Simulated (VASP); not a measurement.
A run of VASP 6.6.1:

INCAR

```
PREC = Accurate
ENCUT = 520
EDIFF = 1E-7
ISMEAR = -1
SIGMA = 0.1
LREAL = False
LASPH = True
NELM = 100
ALGO = Normal
ISIF = 2
LWAVE = False
LCHARG = False
GGA = PE
NBANDS = 30
```

The input KPOINTS:

```
regular mesh
0
Gamma
  3 3 3
```

Contents of POSCAR:

```
CsPbBr3
1.0
    5.9404230000     -0.9455340000      0.0051100000
    0.0531980000      5.6806800000      0.6325240000
    0.6729090000     -0.6486760000      5.3357580000
Pb Cs Br
1 1 3
Direct
    0.0790650650      0.8040097591      0.9248506976
    0.6339410194      0.8071107098      0.5029766468
    0.3748491244      0.2574488809      0.0036214021
    0.8565642425      0.2377839160      0.0008551593
    0.0814025480      0.4657149819      0.3890322855
```

Potentials or basis: VASP PAW PBE potentials, release 64 (Pb_d, Cs_sv, Br).

Command:

```sh
$ cat potpaw_PBE.64/Pb_d/POTCAR potpaw_PBE.64/Cs_sv/POTCAR potpaw_PBE.64/Br/POTCAR > POTCAR
$ mpirun -np 1 vasp_std > vasp.out
```

Hardware: 1 thread of AMD EPYC 9R45 96-Core Processor (Zen 5), on a shared host.

**Question.** Estimate the wall time of this run.

**Answer.** Wall time 57 s on 1 thread of AMD EPYC 9R45 96-Core Processor (Zen 5), with other jobs on the host, peak memory 0.29 GiB. Counts: scf iterations 17, k points 14.
